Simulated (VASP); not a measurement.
# AlN (R3m) in VASP: a series of runs

Runs on AlN. Level: PBE. Tasks: single point, relaxation of cell and atoms.

All numbers are computed with VASP 6.6.1; they aren't measurements. Logs are shortened: lines on timing, memory, paths and dates and some standing lists are left out, and cuts for length are marked.

### 1 The cell of the first run

It takes space group R3m (No. 160, trigonal). Conventional cell: a = 3.028 Å, b = 3.028 Å, c = 15.509 Å, α = 90.00°, β = 90.00°, γ = 120.00°. Al (site symmetry 3m) has 6 N at 1.88 to 2.52 Å and 1 Al at 2.61 Å within 2.7 Å. Al (site symmetry 3m) has 4 N at 1.87 to 1.92 Å within 2.5 Å. N (site symmetry 3m) has 4 Al at 1.87 to 1.88 Å within 2.5 Å. N (site symmetry 3m) has 6 Al at 1.92 to 2.52 Å within 2.6 Å.

The cell was generated, and may not be a known phase.

### 2 Single point, PBE

INCAR

```
  PREC = Accurate
  ENCUT = 520
  EDIFF = 1E-6
  ISMEAR = 0
  SIGMA = 0.1
  LREAL = False
  LASPH = True
  NELM = 100
  ALGO = Normal
  ISIF = 2
  LWAVE = False
  LCHARG = False
  GGA = PE
  NBANDS = 16
```

KPOINTS

```
regular mesh
0
Gamma
  6 6 6
```

POSCAR

```
AlN
1.0
    1.5141801527      0.8742123188      5.1696175267
   -1.5141801527      0.8742123188      5.1696175267
    0.0000000000     -1.7484246376      5.1696175267
Al N
2 2
Direct
    0.3225998680      0.3225998680      0.3225998680
    0.4906029690      0.4906029690      0.4906029690
    0.6109886304      0.6109886304      0.6109886304
    0.1061513825      0.1061513825      0.1061513825
```

Potentials or basis: VASP PAW PBE potentials, release 64 (Al, N).

The run is started by

```bash
cat potpaw_PBE.64/Al/POTCAR potpaw_PBE.64/N/POTCAR > POTCAR
mpirun -np 1 vasp_std > vasp.out
```

OUTCAR:

```text
PREC = Accurate
   ENCUT = 520
   EDIFF = 1E-6
   ISMEAR = 0
   LREAL = False
   LASPH = True
   NELM = 100
   ISIF = 2
   GGA = PE

 ion  position               nearest neighbor table
   1  0.323  0.323  0.323-   3 1.88   3 1.88   3 1.88   4 2.52   4 2.52   4 2.52   2 2.61   2 3.10
                             2 3.10   2 3.10
   2  0.491  0.491  0.491-   3 1.87   4 1.92   4 1.92   4 1.92   1 2.61   1 3.10   1 3.10   1 3.10

   3  0.611  0.611  0.611-   2 1.87   1 1.88   1 1.88   1 1.88
   4  0.106  0.106  0.106-   2 1.92   2 1.92   2 1.92   1 2.52   1 2.52   1 2.52

  LATTYP: Found a trigonal (rhomboedric) cell.
 ALAT       =     5.4572826650
 COS(alpha) =     0.8460313875

  Lattice vectors:

 A1 = (   1.5141801527,   0.8742123188,   5.1696175267)
 A2 = (  -1.5141801527,   0.8742123188,   5.1696175267)
 A3 = (   0.0000000000,  -1.7484246376,   5.1696175267)

Analysis of symmetry for initial positions (statically):
=====================================================================
 Subroutine PRICEL returns:
 Original cell was already a primitive cell.

 Routine SETGRP: Setting up the symmetry group for a
 trigonal (rhombohedral) supercell.

 Subroutine GETGRP returns: Found  6 space group operations
 (whereof  6 operations were pure point group operations)
 out of a pool of 12 trial point group operations.

The static configuration has the point symmetry C_3v.

Analysis of symmetry for dynamics (positions and initial velocities):
=====================================================================
 Subroutine PRICEL returns:
 Original cell was already a primitive cell.

 Routine SETGRP: Setting up the symmetry group for a
 trigonal (rhombohedral) supercell.

 Subroutine GETGRP returns: Found  6 space group operations
 (whereof  6 operations were pure point group operations)
 out of a pool of 12 trial point group operations.

The dynamic configuration has the point symmetry C_3v.

 Subroutine INISYM returns: Found  6 space group operations
 (whereof  6 operations are pure point group operations),
 and found     1 'primitive' translations

----------------------------------------------------------------------------------------

                                     Primitive cell

  volume of cell :      41.0586

  direct lattice vectors                    reciprocal lattice vectors
[... 93 lines left out ...]
   EDIFFG = 0.1E-04   stopping-criterion for IOM
   NSW    =      0    number of steps for IOM
   IBRION =     -1    ionic relax: 0-MD 1-quasi-New 2-CG
   NFREE  =      0    steps in history (QN), initial steepest desc. (CG)
   ISIF   =      2    stress and relaxation
   ISYM   =      2    0-nonsym 1-usesym 2-fastsym
   POTIM  = 0.5000    time-step for ionic-motion
   TEBEG  =    0.0;   TEEND  =   0.0 temperature during run
   PSTRESS=    0.0 pullay stress
   NELECT =      16.0000    total number of electrons
   NUPDOWN=      -1.0000    fix difference up-down
   EMIN   =  10.00;   EMAX   =-10.00  energy-range for DOS
   EFERMI =   0.00;   METHOD = LEGACY
   ISMEAR =     0;   SIGMA  =   0.10  broadening in eV -4-tet -1-fermi 0-gaus
   EFERMI_NEDOS =   21; number of points for ismear=-14 and -15
   IALGO  =     38    algorithm
   IMIX   =      4    mixing-type and parameters
     AMIX     =   0.40;   BMIX     =  1.00
     AMIX_MAG =   1.60;   BMIX_MAG =  1.00
  volume/ion in A,a.u.               =      10.26        69.27
  Fermi-wavevector in a.u.,A,eV,Ry     =   1.195768  2.259673 19.454428  1.429860
  Thomas-Fermi vector in A             =   2.331725
   LORBIT       =      0    0 simple, 1 ext, 2 COOP (PROOUT), +10 PAW based schemes
   GGA     = PE    functional components
   LHFCALC =     F    Hartree Fock is set to
   AEXX    =    0.0000 exact exchange contribution
   IVDW    =     0    specifies the selected vdW correction
   LEPSILON=     F    determine dielectric tensor
   LRPA    =     F    only Hartree local field effects (RPA)
 non-spin polarized calculation
 Gauss-broadening in eV      SIGMA  =   0.10
  energy-cutoff  :      520.00
  volume of cell :       41.06
 maximum number of plane-waves:      1118
 NGX is ok and might be reduce to    42

 number of electron      16.0000000 magnetization

 Free energy of the ion-electron system (eV)
  ---------------------------------------------------
  ext. energy  EPLUGINS =         0.00000000
  ---------------------------------------------------
  free energy    TOTEN  =       -28.47904780 eV

  energy without entropy =      -28.47904780  energy(sigma->0) =      -28.47904780

 E-fermi :   7.0530     XC(G=0): -11.0903

 val. band max:        6.5548268789   @ k =   0.0000   0.0000   0.0000
 cond. band min:       9.3350214758   @ k =   0.5000   0.5000  -0.0000
 fundamental gap:      2.7801945969
 Fermi energy:         7.0529741880

 k-point     1 :       0.0000    0.0000    0.0000
  band No.  band energies     occupation
      1      -8.7986      2.00000
      2      -6.7912      2.00000
      3       0.1413      2.00000
      4       6.0497      2.00000
      5       6.0497      2.00000
      6       6.4042      2.00000
[... 433 lines left out ...]
      3       0.8104      2.00000
      4       1.6402      2.00000
      5       3.7873      2.00000
      6       4.4765      2.00000
[... 8 lines left out ...]
     15      19.2817      0.00000
     16      21.1851      0.00000

 [... further k-points ...]

------------------------ aborting loop because EDIFF is reached ----------------------------------------

  FORCE on cell =-STRESS in cart. coord.  units (eV):
  Direction    XX          YY          ZZ          XY          YZ          ZX
  --------------------------------------------------------------------------------------
  -------------------------------------------------------------------------------------
  Total       -0.0344788     -0.0344788     -0.0553568      0.0000000     -0.0000000      0.0000000
  in kB       -1.3454213     -1.3454213     -2.1601189      0.0000000     -0.0000000      0.0000000
  external PRESSURE =      -1.6169872 kB  Pullay stress =       0.0000000 kB

 VOLUME and BASIS-vectors are now :
 -----------------------------------------------------------------------------
  energy-cutoff  :      520.00
  volume of cell :       41.06
      direct lattice vectors                 reciprocal lattice vectors
     1.514180153  0.874212319  5.169617527     0.330211698  0.190647813  0.064479303
    -1.514180153  0.874212319  5.169617527    -0.330211698  0.190647813  0.064479303
     0.000000000 -1.748424638  5.169617527     0.000000000 -0.381295626  0.064479303

 POSITION                                       TOTAL-FORCE (eV/Angst)
 -----------------------------------------------------------------------------------
      0.00000      0.00000      5.00315         0.000000     -0.000000     -0.010117
      0.00000      0.00000      7.60869         0.000000      0.000000     -0.004423
      0.00000      0.00000      9.47573         0.000000     -0.000000      0.005383
      0.00000      0.00000      1.64629         0.000000      0.000000      0.009156
 -----------------------------------------------------------------------------------
    total drift:                               -0.000000      0.000000     -0.000825

  FREE ENERGIE OF THE ION-ELECTRON SYSTEM (eV)
  ---------------------------------------------------
  free  energy   TOTEN  =       -28.4790478045 eV

  energy  without entropy=      -28.4790478045  energy(sigma->0) =      -28.47904780
```

stdout:

```text
POSCAR found type information on POSCAR AlN
 POSCAR found :  2 types and       4 ions
 scaLAPACK will be used
 LDA part: xc-table for (Slater+PW92), standard interpolation
 POSCAR, INCAR and KPOINTS ok, starting setup
 FFT: planning ... GRIDC
 FFT: planning ... GRID_SOFT
 FFT: planning ... GRID
 WAVECAR not read
 entering main loop
```

Run time: 39 s. Hardware: 1 thread of Intel Xeon 6975P-C (Granite Rapids), shared host; peak memory 0.23 GiB.

Results:

* Free energy: -28.4790 eV
* Pressure: -0.2 GPa
* Largest force: 0.010 eV/Å
* Band gap on the k mesh: 2.78 eV (least direct gap 3.19 eV)

Forces on the atoms (eV/Å):
```
Al   0.000  0.000 -0.010
Al   0.000  0.000 -0.004
N    0.000  0.000  0.005
N    0.000  0.000  0.009
```

A k mesh can miss the band edges.

### 3 Single point, PBE

This run uses another cell than the first one, of 15.33 Å³/atom.

INCAR

```
SYSTEM = AlN
  ALGO = Normal
  EDIFF = 1E-6
  ENCUT = 520
  GGA = PE
  ISIF = 2
  ISMEAR = 0
  LASPH = .True.
  LCHARG = .False.
  LREAL = .False.
  LWAVE = .False.
  NBANDS = 16
  NELM = 60
  PREC = Accurate
  SIGMA = 0.1
```

KPOINTS

```
k-points
0
Gamma
  6 6 6
  0 0 0
```

POSCAR

```
AlN
1.0
    2.0821799000      1.2021471300      4.0819962900
   -2.0821799000      1.2021471300      4.0819962900
    0.0000000000     -2.4042942600      4.0819962900
Al N
2 2
Direct
    0.3391568400      0.3391568400      0.3391568400
    0.4781746300      0.4781746300      0.4781746300
    0.6884493600      0.6884493600      0.6884493600
    0.0245620200      0.0245620200      0.0245620200
```

Potentials or basis: VASP PAW PBE potentials, release 64 (Al, N).

The run is started by

```bash
cat potpaw_PBE.64/Al/POTCAR potpaw_PBE.64/N/POTCAR > POTCAR
mpirun -np 1 vasp_std > vasp.out
```

OUTCAR:

```text
SYSTEM = AlN
   EDIFF = 1E-6
   ENCUT = 520
   GGA = PE
   ISIF = 2
   ISMEAR = 0
   LASPH = .True.
   LREAL = .False.
   NELM = 60
   PREC = Accurate

 ion  position               nearest neighbor table
   1  0.339  0.339  0.339-   2 1.70   3 2.41   3 2.41   3 2.41   4 2.42   4 2.42   4 2.42
   2  0.478  0.478  0.478-   1 1.70
   3  0.688  0.688  0.688-   1 2.41   1 2.41   1 2.41
   4  0.025  0.025  0.025-   1 2.42   1 2.42   1 2.42

  LATTYP: Found a trigonal (rhomboedric) cell.
 ALAT       =     4.7374386085
 COS(alpha) =     0.6136514319

  Lattice vectors:

 A1 = (   2.0821799000,   1.2021471300,   4.0819962900)
 A2 = (  -2.0821799000,   1.2021471300,   4.0819962900)
 A3 = (   0.0000000000,  -2.4042942600,   4.0819962900)

Analysis of symmetry for initial positions (statically):
=====================================================================
 Subroutine PRICEL returns:
 Original cell was already a primitive cell.

 Routine SETGRP: Setting up the symmetry group for a
 trigonal (rhombohedral) supercell.

[... 173 lines left out ...]
 cond. band min:       4.3518209074   @ k =  -0.3333   0.5000   0.3333
 fundamental gap:      0.0313607216
 Fermi energy:         4.3425901291

 k-point     1 :       0.0000    0.0000    0.0000
  band No.  band energies     occupation
      1     -10.7178      2.00000
      2      -6.7486      2.00000
      3      -0.5775      2.00000
      4       0.9227      2.00000
      5       0.9361      2.00000
      6       0.9361      2.00000
[... 433 lines left out ...]
      3      -2.8852      2.00000
      4      -0.1656      2.00000
      5       0.6317      2.00000
      6       2.3687      2.00000
[... 8 lines left out ...]
     15      12.4537      0.00000
     16      13.3636      0.00000

 [... further k-points ...]

------------------------ aborting loop because EDIFF is reached ----------------------------------------

  FORCE on cell =-STRESS in cart. coord.  units (eV):
  Direction    XX          YY          ZZ          XY          YZ          ZX
  --------------------------------------------------------------------------------------
  -------------------------------------------------------------------------------------
  Total       -7.9300088     -7.9300089     29.0750855      0.0000000      0.0000000      0.0000000
  in kB     -207.2452197   -207.2452212    759.8569716      0.0000000      0.0000000      0.0000000
  external PRESSURE =     115.1221769 kB  Pullay stress =       0.0000000 kB

 VOLUME and BASIS-vectors are now :
 -----------------------------------------------------------------------------
  energy-cutoff  :      520.00
  volume of cell :       61.31
      direct lattice vectors                 reciprocal lattice vectors
     2.082179900  1.202147130  4.081996290     0.240132949  0.138640822  0.081659392
    -2.082179900  1.202147130  4.081996290    -0.240132949  0.138640822  0.081659392
     0.000000000 -2.404294260  4.081996290     0.000000000 -0.277281645  0.081659392

 POSITION                                       TOTAL-FORCE (eV/Angst)
 -----------------------------------------------------------------------------------
      0.00000      0.00000      4.15331         0.000000     -0.000000    -20.279160
      0.00000      0.00000      5.85572         0.000000      0.000000     21.842476
      0.00000      0.00000      8.43074         0.000000      0.000000     -1.886905
      0.00000      0.00000      0.30079         0.000000      0.000000      0.323589
 -----------------------------------------------------------------------------------
    total drift:                               -0.000000      0.000000      0.000925

  FREE ENERGIE OF THE ION-ELECTRON SYSTEM (eV)
  ---------------------------------------------------
  free  energy   TOTEN  =       -11.8527156157 eV

  energy  without entropy=      -11.8343407221  energy(sigma->0) =      -11.84352817
```

stdout:

```text
POSCAR found type information on POSCAR AlN
 POSCAR found :  2 types and       4 ions
 scaLAPACK will be used
 LDA part: xc-table for (Slater+PW92), standard interpolation
 POSCAR, INCAR and KPOINTS ok, starting setup
 FFT: planning ... GRIDC
 FFT: planning ... GRID_SOFT
 FFT: planning ... GRID
 WAVECAR not read
 entering main loop
```

Wall time 25 s (1 thread of Intel Xeon 6975P-C (Granite Rapids), shared host); peak memory 0.19 GiB.

Results:

| Quantity | Value |
| --- | --- |
| Free energy | -11.8527 eV |
| Pressure | 11.5 GPa |
| Largest force | 21.842 eV/Å |
| Band gap on the k mesh | zero (bands 8 and 9 overlap by 0.51 eV) |

Forces on the atoms (eV/Å):
```
Al    0.000   0.000 -20.279
Al    0.000   0.000  21.842
N     0.000   0.000  -1.887
N     0.000   0.000   0.324
```

Levels at points of the mesh, in eV from the Fermi level:
```csv
k point,band 6,band 7,band 8,band 9,band 10,band 11
"(0.00, 0.00, 0.00)",-3.41,-1.93,-1.93,-0.26,0.84,3.21
"(0.50, 0.00, 0.00)",-1.98,-0.98,-0.21,0.67,0.96,2.36
"(0.50, 0.50, 0.00)",-3.14,-0.36,0.14,0.72,1.35,3.53
"(0.50, 0.50, 0.50)",-2.73,-2.11,-2.11,-0.13,1.49,4.65
```

Caveat: the stress differs along the axes, from -21 to 76 GPa; semilocal functionals underestimate gaps, and a narrow one can read as zero; forces of over 1 eV/Å act on the atoms, so gaps and moduli don't describe the material at rest.

(Part 1 of 3 ends here.)

The gap in the log of VASP goes by the Fermi energy; the results here count the filled bands.